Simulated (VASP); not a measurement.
Write the native input for VASP 6.6.1 that does the following.

```
Task                   : single point
Functional             : LDA
Potentials or basis    : VASP PAW LDA potentials, release 64 (Ti_sv, C)
Cutoff                 : 600 eV
k mesh                 : 8 × 8 × 8
Occupations            : gaussian, width 0.1 eV
Spin                   : no spin polarisation
Dipole correction      : no
Further INCAR settings : ALGO = Normal; EDIFF = 1e-06; NBANDS = 15
```

The structure of TiC lies in POSCAR:

```
TiC
1.0
    0.0000000000      2.1500000000      2.1500000000
    2.1500000000      0.0000000000      2.1500000000
    2.1500000000      2.1500000000      0.0000000000
Ti C
1 1
Direct
    0.0000000000      0.0000000000      0.0000000000
    0.5000000000      0.5000000000      0.5000000000
```

One way to write it, as run:

INCAR

```
SYSTEM = TiC
  PREC = Accurate
  ENCUT = 600
  EDIFF = 1E-6
  ISMEAR = 0
  SIGMA = 0.1
  LREAL = .FALSE.
  LASPH = .TRUE.
  NELM = 120
  ALGO = Normal
  ISIF = 2
  LWAVE = .FALSE.
  LCHARG = .FALSE.
  NBANDS = 15
  GGA_COMPAT = .FALSE.
```

KPOINTS

```
regular mesh
0
G
  8 8 8
  0 0 0
```

Potentials or basis: VASP PAW LDA potentials, release 64 (Ti_sv, C).

Launch:

```sh
$ cat potpaw_LDA.64/Ti_sv/POTCAR potpaw_LDA.64/C/POTCAR > POTCAR
$ mpirun -np 1 vasp_std > vasp.out
```

Results of the run:

* Pressure: -6.8 GPa
* Band gap on the k mesh: zero (bands 8 and 9 overlap by 1.05 eV)

Caveat: the cell stands under tension.

Wall time 5.8 s on 1 thread of Intel(R) Xeon(R) Processor (Emerald Rapids), on a shared host, peak memory 0.13 GiB.
